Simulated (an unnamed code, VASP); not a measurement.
## Rb: VASP beside the unnamed code

INCAR

```
SYSTEM = Rb
PREC = Accurate ; ENCUT = 600
EDIFF = 1E-6 ; ISMEAR = -1
SIGMA = 0.1 ; LREAL = .FALSE.
LASPH = .TRUE. ; NELM = 80
ALGO = Normal ; ISIF = 3
LWAVE = .FALSE. ; LCHARG = .FALSE.
GGA = RP ; IBRION = 2
NSW = 80 ; EDIFFG = -0.01
```

Contents of KPOINTS:

```
regular mesh
0
G
  7 7 4
  0 0 0
```

The input POSCAR:

```
Rb
1.0
    4.9756623956      0.0000000000      0.0000000000
   -2.4878311978      4.3090500353      0.0000000000
    0.0000000000      0.0000000000      8.1252566921
Rb
2
Direct
    0.3333333333      0.6666666667      0.2500000000
    0.6666666667      0.3333333333      0.7500000000
```

Input for the unnamed code:

```yaml
crystal:
  lattice:
    - [4.9756623956, 0.0, 0.0]
    - [-2.4878311978, 4.3090500353, 0.0]
    - [0.0, 0.0, 8.1252566921]
  atoms:
    - { symbol: Rb, position: [0.3333333333, 0.6666666667, 0.25] }
    - { symbol: Rb, position: [0.6666666667, 0.3333333333, 0.75] }
hamiltonian:
  xc: rpbe
  pseudopotentials:
    kind: paw
    paw:
      Rb: "pseudopotentials/Rb.paw"
basis:
  ecutwfc: 420
  fft_grid_basis: typed
kpoints:
  mp_grid: { grid: [7, 7, 4], shift: [0, 0, 0] }
magnetization:
  spin_polarized: false
scf:
  occupations: { method: fermi_dirac, width: 0.1 }
relax:
  max_steps: 60
  f_tol: 0.01
  cell: {}
```

Alike in both runs: task relaxation of cell and atoms; functional RPBE; k mesh 7 × 7 × 4; occupations fermi-dirac, width 0.1 eV; no spin polarisation.

|  | VASP | unnamed code |
| --- | --- | --- |
| version | VASP 6.6.1 | unnamed code |
| potentials or method | VASP PAW PBE potentials, release 64 (Rb_sv), cutoff 600 eV | plane waves (420 eV) with PAW, scalar-relativistic |
| valence electrons in the cell | 18 | 18 |

```csv
,VASP,unnamed code,unnamed code less VASP
relaxed volume (Å³/atom),101.41,100.87,-0.539
relaxed cell length with the largest relative difference (Å),5.223,5.208,-0.0143
```

VASP's potentials were made for PBE, not for RPBE.

Noted on VASP's run: the volume moved by over 15 %.

Time and hardware:

|  | VASP | unnamed code |
| --- | --- | --- |
| wall time | not given | 6.1 s |
| run on | 1 core | 2 threads |
| processor | Intel Xeon 8259CL | Arm Neoverse V1 |
| launch command | `mpirun -np 1 vasp_std > vasp.out` | not recorded |

Each time is that of a single run on a shared host, so it is rough. The unnamed code's time covers its whole relaxation, of 5 steps. The unnamed code was a development build. These times show the scale of the cost.
